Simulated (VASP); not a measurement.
# B (P6_3/mmc) in VASP: notebook

The runs below take B through single point, relaxation of shape and atoms at fixed volume, with PBEsol.

All numbers are computed with VASP 6.6.1; they aren't measurements. Logs are shortened: lines on timing, memory, paths and dates and some standing lists are left out, and cuts for length are marked.

## Step 1: The cell of the first run

It takes space group P6_3/mmc (No. 194, hexagonal). Conventional cell: a = 1.707 Å, b = 1.707 Å, c = 7.042 Å, α = 90.00°, β = 90.00°, γ = 120.00°. B (site symmetry -6m2) has 6 B at 1.71 Å within 2.3 Å.

This isn't the form of B at room conditions, which is rhombohedral.

## Step 2: Single point, PBEsol

Contents of INCAR:

```
ALGO = Normal
EDIFF = 1E-6
ENCUT = 500
GGA = PS
GGA_COMPAT = F
ISIF = 2
ISMEAR = -1
LASPH = T
LCHARG = T
LELF = T
LREAL = F
LVHAR = T
LWAVE = F
NBANDS = 10
NELM = 120
PREC = Accurate
SIGMA = 0.08
```

Contents of KPOINTS:

```
k-points
0
Gamma
  21 21 11
```

Contents of POSCAR:

```
B
1.0
    1.7070938625      0.0000000000      0.0000000000
   -0.8535469313      1.4783866516      0.0000000000
    0.0000000000      0.0000000000      7.0421558887
B
2
Direct
    0.3333333333      0.6666666667      0.2500000000
    0.6666666667      0.3333333333      0.7500000000
```

Potentials or basis: VASP PAW PBE potentials, release 64 (B).

On the command line:

```bash
> cat potpaw_PBE.64/B/POTCAR > POTCAR
> mpirun -np 1 vasp_std > vasp.out
```

OUTCAR:

```text
EDIFF = 1E-6
   ENCUT = 500
   GGA = PS
   ISIF = 2
   ISMEAR = -1
   LASPH = T
   LREAL = F
   NELM = 120
   PREC = Accurate

 ion  position               nearest neighbor table
   1  0.333  0.667  0.250-
   2  0.667  0.333  0.750-

  LATTYP: Found a hexagonal cell.
 ALAT       =     1.7070938625
 C/A-ratio  =     4.1252306293

  Lattice vectors:

 A1 = (   1.7070938625,   0.0000000000,   0.0000000000)
 A2 = (  -0.8535469313,   1.4783866516,   0.0000000000)
 A3 = (   0.0000000000,   0.0000000000,   7.0421558887)

Analysis of symmetry for initial positions (statically):
=====================================================================
 Subroutine PRICEL returns:
 Original cell was already a primitive cell.

 Routine SETGRP: Setting up the symmetry group for a
 hexagonal supercell.

 Subroutine GETGRP returns: Found 24 space group operations
 (whereof 12 operations were pure point group operations)
 out of a pool of 24 trial point group operations.

The static configuration has the point symmetry D_3d.
 The point group associated with its full space group is D_6h.

Analysis of symmetry for dynamics (positions and initial velocities):
=====================================================================
 Subroutine PRICEL returns:
 Original cell was already a primitive cell.

 Routine SETGRP: Setting up the symmetry group for a
 hexagonal supercell.

 Subroutine GETGRP returns: Found 24 space group operations
 (whereof 12 operations were pure point group operations)
 out of a pool of 24 trial point group operations.

The dynamic configuration has the point symmetry D_3d.
 The point group associated with its full space group is D_6h.

 Subroutine INISYM returns: Found 24 space group operations
 (whereof 12 operations are pure point group operations),
 and found     1 'primitive' translations

----------------------------------------------------------------------------------------

                                     Primitive cell

  volume of cell :      17.7726

  direct lattice vectors                    reciprocal lattice vectors
     1.707093863  0.000000000  0.000000000     0.585790871  0.338206517  0.000000000
    -0.853546931  1.478386652  0.000000000     0.000000000  0.676413034  0.000000000
     0.000000000  0.000000000  7.042155889     0.000000000  0.000000000  0.142001969

  length of vectors
     1.707093863  1.707093863  7.042155889     0.676413034  0.676413034  0.142001969

  position of ions in fractional coordinates (direct lattice)
     0.333333333  0.666666667  0.250000000
     0.666666667  0.333333333  0.750000000

  ion indices of the primitive-cell ions
   primitive index   ion index
                 1           1
                 2           2

----------------------------------------------------------------------------------------

 KPOINTS: k-points

Automatic generation of k-mesh.
 Grid dimensions read from file:
 generate k-points for:   21   21   11

 Generating k-lattice:

  Cartesian coordinates                     Fractional coordinates (reciprocal lattice)
     0.027894803  0.016105072  0.000000000     0.047619048 -0.000000000  0.000000000
     0.000000000  0.032210144  0.000000000     0.000000000  0.047619048  0.000000000
     0.000000000  0.000000000  0.012909270     0.000000000  0.000000000  0.090909091

  Length of vectors
     0.032210144  0.032210144  0.012909270

  Shift w.r.t. Gamma in fractional coordinates (k-lattice)
     0.000000000  0.000000000  0.000000000

 Subroutine IBZKPT returns following result:
 ===========================================

 Found    288 irreducible k-points:

 Following reciprocal coordinates:
            Coordinates               Weight
  0.000000  0.000000  0.000000      1.000000
  0.047619  0.000000  0.000000      6.000000
  0.095238  0.000000  0.000000      6.000000
  0.142857  0.000000  0.000000      6.000000
  0.190476  0.000000  0.000000      6.000000
  0.238095  0.000000  0.000000      6.000000
[... 16 lines left out ...]
  0.142857  0.095238  0.000000     12.000000
  0.190476  0.095238  0.000000     12.000000
 [... further k-points ...]
   k-points           NKPTS =    288   k-points in BZ     NKDIM =    288   number of bands    NBANDS=     10
   number of dos      NEDOS =    301   number of ions     NIONS =      2
   total plane-waves  NPLWV =   7776
   dimension x,y,z NGX =    12 NGY =   12 NGZ =   54
   dimension x,y,z NGXF=    24 NGYF=   24 NGZF=  108
   ions per type =               2
   NGX,Y,Z   is equivalent  to a cutoff of  11.69, 11.69, 12.75 a.u.
   NGXF,Y,Z  is equivalent  to a cutoff of  23.37, 23.37, 25.50 a.u.
 SYSTEM =  unknown system
   PREC   = accura    normal or accurate (medium, high low for compatibility)
   ISTART =      0    job   : 0-new  1-cont  2-samecut
   ICHARG =      2    charge: 1-file 2-atom 10-const
   ISPIN  =      1    spin polarized calculation?
   LNONCOLLINEAR =      F non collinear calculations
   LSORBIT =      F    spin-orbit coupling
   LASPH  =      T    aspherical Exc in radial PAW
   ENCUT  =  500.0 eV  36.75 Ry    6.06 a.u.   3.11  3.11 12.84*2*pi/ulx,y,z
   NELM   =    120;   NELMIN=  2; NELMDL= -5     # of ELM steps
   EDIFF  = 0.1E-05   stopping-criterion for ELM
   LREAL  =      F    real-space projection
   EDIFFG = 0.1E-04   stopping-criterion for IOM
   NSW    =      0    number of steps for IOM
   IBRION =     -1    ionic relax: 0-MD 1-quasi-New 2-CG
   NFREE  =      0    steps in history (QN), initial steepest desc. (CG)
   ISIF   =      2    stress and relaxation
   ISYM   =      2    0-nonsym 1-usesym 2-fastsym
   POTIM  = 0.5000    time-step for ionic-motion
   TEBEG  =    0.0;   TEEND  =   0.0 temperature during run
   PSTRESS=    0.0 pullay stress
   NELECT =       6.0000    total number of electrons
   NUPDOWN=      -1.0000    fix difference up-down
   EMIN   =  10.00;   EMAX   =-10.00  energy-range for DOS
   EFERMI =   0.00;   METHOD = LEGACY
   ISMEAR =    -1;   SIGMA  =   0.08  broadening in eV -4-tet -1-fermi 0-gaus
   EFERMI_NEDOS =   21; number of points for ismear=-14 and -15
   IALGO  =     38    algorithm
   IMIX   =      4    mixing-type and parameters
     AMIX     =   0.40;   BMIX     =  1.00
     AMIX_MAG =   1.60;   BMIX_MAG =  1.00
  volume/ion in A,a.u.               =       8.89        59.97
  Fermi-wavevector in a.u.,A,eV,Ry     =   1.139921  2.154139 17.679692  1.299421
  Thomas-Fermi vector in A             =   2.276624
   LORBIT       =      0    0 simple, 1 ext, 2 COOP (PROOUT), +10 PAW based schemes
   GGA     = PS    functional components
   LHFCALC =     F    Hartree Fock is set to
   AEXX    =    0.0000 exact exchange contribution
   IVDW    =     0    specifies the selected vdW correction
   LEPSILON=     F    determine dielectric tensor
   LRPA    =     F    only Hartree local field effects (RPA)
 non-spin polarized calculation
  energy-cutoff  :      500.00
  volume of cell :       17.77
 maximum number of plane-waves:       477
   NGX =  7   NGY =  7   NGZ = 25

 number of electron       6.0000000 magnetization

 Free energy of the ion-electron system (eV)
  ---------------------------------------------------
  ext. energy  EPLUGINS =         0.00000000
  ---------------------------------------------------
  free energy    TOTEN  =       -12.60857991 eV

  energy without entropy =      -12.59505532  energy(sigma->0) =      -12.60181762

 E-fermi :   5.6453     XC(G=0): -10.4416

 val. band max:        5.6434397463   @ k =   0.2857   0.2857   0.3636
 cond. band min:       5.6495561118   @ k =   0.2857   0.2857   0.4545
 fundamental gap:      0.0061163654
 Fermi energy:         5.6452930667

 k-point     1 :       0.0000    0.0000    0.0000
  band No.  band energies     occupation
      1     -11.7365      2.00000
      2     -11.3179      2.00000
      3      -3.3345      2.00000
      4      -1.0408      2.00000
      5       7.8866      0.00000
      6      15.1908      0.00000
      7      20.3833      0.00000
      8      30.1929      0.00000
      9      30.1936      0.00000
     10      30.1989      0.00000

 k-point     2 :       0.0476    0.0000    0.0000
  band No.  band energies     occupation
      1     -11.6315      2.00000
      2     -11.2170      2.00000
      3      -3.1835      2.00000
      4      -0.8925      2.00000
      5       8.0128      0.00000
      6      15.3345      0.00000
      7      20.4213      0.00000
      8      29.6632      0.00000
      9      29.8549      0.00000
     10      29.8565      0.00000

 k-point     3 :       0.0952    0.0000    0.0000
  band No.  band energies     occupation
      1     -11.3173      2.00000
      2     -10.9146      2.00000
      3      -2.7309      2.00000
      4      -0.4485      2.00000
      5       8.3895      0.00000
      6      15.7639      0.00000
      7      20.4960      0.00000
      8      28.1604      0.00000
      9      28.9466      0.00000
     10      28.9622      0.00000

 k-point     4 :       0.1429    0.0000    0.0000
  band No.  band energies     occupation
      1     -10.7961      2.00000
      2     -10.4126      2.00000
      3      -1.9780      2.00000
      4       0.2894      2.00000
      5       9.0089      0.00000
      6      16.4734      0.00000
      7      20.4345      0.00000
      8      25.9122      0.00000
      9      27.7184      0.00000
     10      27.7447      0.00000

 k-point     5 :       0.1905    0.0000    0.0000
  band No.  band energies     occupation
      1     -10.0726      2.00000
      2      -9.7150      2.00000
      3      -0.9272      2.00000
      4       1.3170      2.00000
      5       9.8478      0.00000
      6      17.4504      0.00000
      7      19.7671      0.00000
      8      23.2027      0.00000
      9      26.1001      0.00000
     10      26.4063      0.00000

 k-point     6 :       0.2381    0.0000    0.0000
  band No.  band energies     occupation
      1      -9.1557      2.00000
      2      -8.8298      2.00000
      3       0.4169      2.00000
      4       2.6270      2.00000
      5      10.8318      0.00000
      6      18.0117      0.00000
      7      18.6673      0.00000
      8      20.3820      0.00000
      9      25.1216      0.00000
     10      25.1456      0.00000
[... 183 lines left out ...]
 k-point    21 :       0.4762    0.0476    0.0000
  band No.  band energies     occupation
      1      -3.2392      2.00000
      2      -3.1905      2.00000
      3       6.6472      0.00001
      4       6.9094      0.00000
      5      10.8829      0.00000
      6      11.5153      0.00000
      7      17.5523      0.00000
      8      19.3373      0.00000
      9      20.7387      0.00000
     10      20.8077      0.00000

 k-point    22 :       0.0952    0.0952    0.0000
  band No.  band energies     occupation
      1     -10.4840      2.00000
      2     -10.1115      2.00000
      3      -1.5270      2.00000
      4       0.7308      2.00000
      5       9.3799      0.00000
      6      16.8953      0.00000
      7      20.4495      0.00000
      8      25.5637      0.00000
      9      25.5829      0.00000
     10      25.9463      0.00000

 k-point    23 :       0.1429    0.0952    0.0000
  band No.  band energies     occupation
      1      -9.7610      2.00000
      2      -9.4136      2.00000
      3      -0.4779      2.00000
      4       1.7557      2.00000
      5      10.2197      0.00000
      6      17.8643      0.00000
      7      19.9812      0.00000
      8      22.8653      0.00000
      9      23.2548      0.00000
     10      24.6997      0.00000

 k-point    24 :       0.1905    0.0952    0.0000
  band No.  band energies     occupation
      1      -8.8426      2.00000
      2      -8.5260      2.00000
      3       0.8636      2.00000
      4       3.0616      2.00000
      5      11.2196      0.00000
      6      18.3307      0.00000
      7      19.0682      0.00000
      8      19.9333      0.00000
      9      21.6994      0.00000
     10      23.6091      0.00000

 [... further k-points ...]

------------------------ aborting loop because EDIFF is reached ----------------------------------------

  FORCE on cell =-STRESS in cart. coord.  units (eV):
  Direction    XX          YY          ZZ          XY          YZ          ZX
  --------------------------------------------------------------------------------------
  -------------------------------------------------------------------------------------
  Total        0.0383064      0.0383064     -0.0048534     -0.0000000     -0.0000000      0.0000000
  in kB        3.4532691      3.4532691     -0.4375277     -0.0000000     -0.0000000      0.0000000
  external PRESSURE =       2.1563368 kB  Pullay stress =       0.0000000 kB

 VOLUME and BASIS-vectors are now :
 -----------------------------------------------------------------------------
  energy-cutoff  :      500.00
  volume of cell :       17.77
      direct lattice vectors                 reciprocal lattice vectors
     1.707093863  0.000000000  0.000000000     0.585790871  0.338206517  0.000000000
    -0.853546931  1.478386652  0.000000000     0.000000000  0.676413034  0.000000000
     0.000000000  0.000000000  7.042155889     0.000000000  0.000000000  0.142001969

 POSITION                                       TOTAL-FORCE (eV/Angst)
 -----------------------------------------------------------------------------------
     -0.00000      0.98559      1.76054         0.000000      0.000000      0.000000
      0.85355      0.49280      5.28162        -0.000000      0.000000      0.000000
 -----------------------------------------------------------------------------------
    total drift:                                0.000000     -0.000000      0.000000

  FREE ENERGIE OF THE ION-ELECTRON SYSTEM (eV)
  ---------------------------------------------------
  free  energy   TOTEN  =       -12.6085799145 eV

  energy  without entropy=      -12.5950553218  energy(sigma->0) =      -12.60181762
```

Run time: 28 s. Hardware: 1 thread of Intel Xeon 8481C, shared host; peak memory 0.15 GiB.

What came out:

```yaml
Free_energy: -12.6086 eV
Pressure: 0.2 GPa
Band_gap_on_the_k_mesh: zero (bands 3 and 4 overlap by 10.71 eV)
```

Caveat: the PAW data sets were made with another functional, which shifts forces and pressure a little; this functional lacks dispersion, which binds layers or chains, so the pressure and a relaxed spacing across them are unreliable.

## Step 3: Relaxation of shape and atoms at fixed volume, PBEsol

This run uses another cell than the first one, of 5.33 Å³/atom.

Contents of INCAR:

```
PREC = Accurate
ENCUT = 500
EDIFF = 1E-7
ISMEAR = -1
SIGMA = 0.08
LREAL = F
LASPH = T
NELM = 120
ALGO = Normal
ISIF = 4
LWAVE = F
LCHARG = F
GGA = PS
IBRION = 2
NSW = 50
EDIFFG = -0.005
GGA_COMPAT = F
NELMIN = 4
```

Contents of KPOINTS:

```
regular mesh
0
Gamma
  21 21 11
```

Contents of POSCAR:

```
B
1.0
    1.4398187264      0.0000000000      0.0000000000
   -0.7199093632      1.2469195939      0.0000000000
    0.0000000000      0.0000000000      5.9395843107
B
2
Direct
    0.3333333333      0.6666666667      0.2500000000
    0.6666666667      0.3333333333      0.7500000000
```

Potentials or basis: VASP PAW PBE potentials, release 64 (B).

On the command line:

```bash
> cat potpaw_PBE.64/B/POTCAR > POTCAR
> mpirun -np 1 vasp_std > vasp.out
```

It took 3 min on 1 thread of Intel Xeon (Emerald Rapids), shared host; peak memory 0.13 GiB.

It converged, with:

| Item | Value |
| --- | --- |
| Free energy | -11.3856 eV |
| Energy gained by relaxing | 1188.0 meV/atom |
| Ionic steps | 24 |
| Pressure after relaxing | 94.4 GPa |
| Band gap on the k mesh | zero (bands 3 and 4 overlap by 9.64 eV) |

Step by step:
```
step  energy change (eV)  largest force (eV/Å)  pressure (GPa)  volume (Å³)
   1              0.0000                0.0000          234.53        10.66
   2             -2.3453                0.0000           55.92        10.66
   3             -2.3355                0.0000           74.28        10.66
   4             -2.3363                0.0000           75.39        10.66
   5             -2.1073                0.0000          134.14        10.66
   6             -2.3372                0.0000           76.62        10.66
   7             -2.3632                0.0000           87.09        10.66
   8             -2.3419                0.0000          107.71        10.66
   9             -2.3734                0.0000           91.56        10.66
  10             -2.3703                0.0000           99.12        10.66
  11             -2.3759                0.0000           94.32        10.66
  12             -2.3750                0.0000           96.15        10.66
  13             -2.3750                0.0000           96.12        10.66
  14             -2.3751                0.0000           96.01        10.66
  15             -2.3751                0.0000           96.01        10.66
  16             -2.3751                0.0000           96.00        10.66
  17             -2.3751                0.0000           96.00        10.66
  18             -2.3752                0.0000           95.98        10.66
  19             -2.3752                0.0000           95.96        10.66
  20             -2.3752                0.0000           95.91        10.66
  21             -2.3753                0.0000           95.81        10.66
  22             -2.3755                0.0000           95.60        10.66
  23             -2.3757                0.0000           95.20        10.66
  24             -2.3759                0.0000           94.39        10.66
```

Final structure:
```
B
1.0
     1.61721    0.00000    0.00000
    -0.80861    1.40055    0.00000
     0.00000    0.00000    4.70801
B
2
Direct
  0.33333 0.66667 0.25000
  0.66667 0.33333 0.75000
```

Levels at points of the mesh, in eV from the Fermi level:
```
           k point  band 1  band 2  band 3  band 4  band 5  band 6
(0.00, 0.00, 0.00)  -20.57  -16.51  -13.41   -2.36    8.71   28.39
```

Caveat: a cell axis changed by over 15 % at a fixed basis, so the end point is rough; the PAW data sets were made with another functional, which shifts forces and pressure a little.

(Continued in part 2 of 2.)

The gap in the log of VASP goes by the Fermi energy; the results here count the filled bands.